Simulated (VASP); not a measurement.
The system is TaBe.

```
CELL_PARAMETERS angstrom
2.92059 0.00000 0.00000
0.00000 2.92059 0.00000
0.00000 0.00000 2.92059
ATOMIC_POSITIONS crystal
Ta 0.00000 0.00000 0.00000
Be 0.50000 0.50000 0.50000
```

| Quantity | Value |
| --- | --- |
| Program | VASP 6.6.1 |
| Task | relaxation of cell and atoms |
| Functional | PBE |
| Potentials or basis | VASP PAW PBE potentials, release 64 (Ta_pv, Be) |
| Cutoff | 600 eV |
| k mesh | 6 × 6 × 6 |
| Occupations | gaussian, width 0.1 eV |
| Spin | no spin polarisation |

At the start: pressure 15.7 GPa; volume 12.46 Å³/atom.

Q: Where does the relaxation end?

A: Over 3 steps the energy falls by 46.4 meV/atom and the volume is 13.49 Å³/atom (+8.3 %); space group Pm-3m (No. 221, to 0.1 Å) before and after.

The path:
```tsv
step	energy change (eV)	largest force (eV/Å)	pressure (GPa)	volume (Å³)
1	0.0000	0.0000	15.72	24.91
2	0.0287	0.0000	-13.60	29.58
3	-0.0928	0.0000	-0.26	26.97
```

Final structure:
```
Ta Be
1.0
     2.99889    0.00000    0.00000
     0.00000    2.99889    0.00000
     0.00000    0.00000    2.99889
Ta Be
1 1
Direct
  0.00000 0.00000 0.00000
  0.50000 0.50000 0.50000
```

Timing: the PBE cell relaxation behind this (2 atoms in its input) took 43 s of wall time on one MPI rank of virtual AMD Turin. Launch command: `mpirun -np 1 vasp_std > vasp.out`. The host was shared with other jobs.
